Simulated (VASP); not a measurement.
Wanted: the native input for a VASP 6.6.1 run.

```
Task                   : relaxation of cell and atoms
Functional             : PBEsol
Potentials or basis    : VASP PAW PBE potentials, release 64 (Al)
Cutoff                 : 500 eV
k mesh                 : 17 × 17 × 10
Occupations            : fermi-dirac, width 0.1 eV
Spin                   : no spin polarisation
Dipole correction      : no
Further INCAR settings : ALGO = Normal; EDIFF = 1e-07; IBRION = 2; EDIFFG = -0.005; NSW = 60; ISIF = 3
```

The structure of Al lies in POSCAR:

```
Al
1.0
    2.8463880775      0.0000000000      0.0000000000
   -1.4231940388      2.4650443841      0.0000000000
    0.0000000000      0.0000000000      4.6111486856
Al
2
Direct
    0.3333333333      0.6666666667      0.2500000000
    0.6666666667      0.3333333333      0.7500000000
```

This isn't the form of Al at room conditions, which is fcc.

The input as run:

INCAR

```
PREC = Accurate ; ENCUT = 500
EDIFF = 1E-7 ; ISMEAR = -1
SIGMA = 0.1 ; LREAL = F
LASPH = T ; NELM = 120
ALGO = Normal ; ISIF = 3
LWAVE = F ; LCHARG = F
GGA = PS ; IBRION = 2
NSW = 60 ; EDIFFG = -0.005
GGA_COMPAT = F ; NELMIN = 4
```

KPOINTS

```
regular mesh
0
Gamma
  17 17 10
```

Potentials or basis: VASP PAW PBE potentials, release 64 (Al).

Run with:

```console
$ cat potpaw_PBE.64/Al/POTCAR > POTCAR
$ mpirun -np 1 vasp_std > vasp.out
```

Results of the run:

The relaxed volume is 16.33 Å³/atom and the relaxed cell is a = 2.846 Å, b = 2.846 Å, c = 4.655 Å, α = 90.00°, β = 90.00°, γ = 120.00°. The space group after relaxing (to 0.1 Å) is P6_3/mmc (No. 194) and the energy gained by relaxing is 0.6 meV/atom. The ionic steps are 5. The pressure after relaxing is 0.0 GPa and the band gap on the k mesh is zero (bands 3 and 4 overlap by 7.33 eV).

Caveat: the PAW data sets were made with another functional, which shifts forces and pressure a little.

Wall time 57 s on 1 thread of Intel(R) Xeon(R) Processor (Emerald Rapids), with other jobs on the host, peak memory 0.17 GiB.
